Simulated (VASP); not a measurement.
A run of VASP 6.6.1:

The input POSCAR:

```
KMgH3
1.0
    3.7030000000      0.0000000000      0.0000000000
    0.0000000000      3.7030000000      0.0000000000
    0.0000000000      0.0000000000      3.7030000000
K Mg H
1 1 3
Direct
    0.0000000000      0.0000000000      0.0000000000
    0.5000000000      0.5000000000      0.5000000000
    0.0000000000      0.5000000000      0.5000000000
    0.5000000000      0.0000000000      0.5000000000
    0.5000000000      0.5000000000      0.0000000000
```

The input INCAR.step1:

```
ALGO = Normal
EDIFF = 1E-4
ENCUT = 520
GGA = PE
ISMEAR = 0
LASPH = T
LCHARG = F
LREAL = F
LWAVE = T
NBANDS = 15
NELM = 100
PREC = Accurate
SIGMA = 0.05
```

INCAR.step2

```
ALGO = Normal
EDIFF = 1E-6
ENCUT = 520
ISIF = 2
ISMEAR = 0
ISTART = 1
LASPH = T
LCHARG = F
LMIXTAU = T
LREAL = F
LWAVE = F
METAGGA = R2SCAN
NBANDS = 15
NELM = 100
PREC = Accurate
SIGMA = 0.05
```

KPOINTS

```
k-points
0
Gamma
  6 6 6
```

Potentials or basis: VASP PAW PBE potentials, release 64 (K_sv, Mg, H).

Run with:

```bash
$ cat potpaw_PBE.64/K_sv/POTCAR potpaw_PBE.64/Mg/POTCAR potpaw_PBE.64/H/POTCAR > POTCAR
$ cp INCAR.step1 INCAR
$ mpirun -np 1 vasp_std > vasp.out
$ cp INCAR.step2 INCAR
$ mpirun -np 1 vasp_std > vasp.out
```

Hardware: 1 thread of Intel Xeon 8481C, with other jobs on the host.

**Question.** Estimate the wall time of this run.

**Answer.** It took 68 s on 1 thread of Intel Xeon 8481C, with other jobs on the host, peak memory 0.17 GiB. Counts: k points 20.
